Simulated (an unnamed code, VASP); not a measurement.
# Co in VASP and in the unnamed code

```
Co
1.0
     2.51900    0.00000    0.00000
    -1.25950    2.18152    0.00000
     0.00000    0.00000    4.21373
Co
2
Cartesian
  0.0000 1.4543 1.0534
  1.2595 0.7272 3.1603
```

Change from the starting cell: zz strain of +3 %, crystal datasets.

Alike in both runs: task electric field gradients; functional PBEsol; k mesh 19 × 19 × 10; occupations fermi-dirac, width 0.05 eV; collinear spin.

|  | VASP | unnamed code |
| --- | --- | --- |
| version | VASP 6.6.1 | unnamed code |
| potentials or method | VASP PAW PBE potentials, release 64 (Co), cutoff 520 eV | all-electron PAW with datasets made for the crystal, scalar-relativistic |

|  | VASP | unnamed code | unnamed code less VASP |
| --- | --- | --- | --- |
| pressure (GPa) | -20.5 | -20.2 | +0.32 |
| traceless stress, the component that is largest in VASP (GPa) | -5.06 | -5.06 | +0.003 |
| net moment per atom (μB) | 1.67 | 1.68 | +0.012 |
| size of the moment on the site where the two differ most (μB) | 1.70 | 1.76 | +0.060 |
| size of Vzz on the site where it differs most (V/Å²) | 7.6 | 6.4 | -1.17 |

VASP's potentials were made for PBE, not for PBEsol. Site moments also hang on the region over which each program counts them. The unnamed code ran all-electron here, and VASP with PAW potentials.

Time and hardware:

|  | VASP | unnamed code |
| --- | --- | --- |
| wall time | not given | 72 s |
| run on | 1 core | 1 thread |
| processor | AMD EPYC (Zen 3) | Arm Neoverse V2 |
| launch command | `mpirun -np 1 vasp_std > vasp.out` | `dft run input.yaml --threads 1 --pin off --max-ram 3072MiB --backend cpu --events-out ev --progress --plain --runs-dir out` |

Each time is that of a single run on a host shared with other jobs, which can slow it. A time includes anything else that the run computed. The unnamed code was a development build.
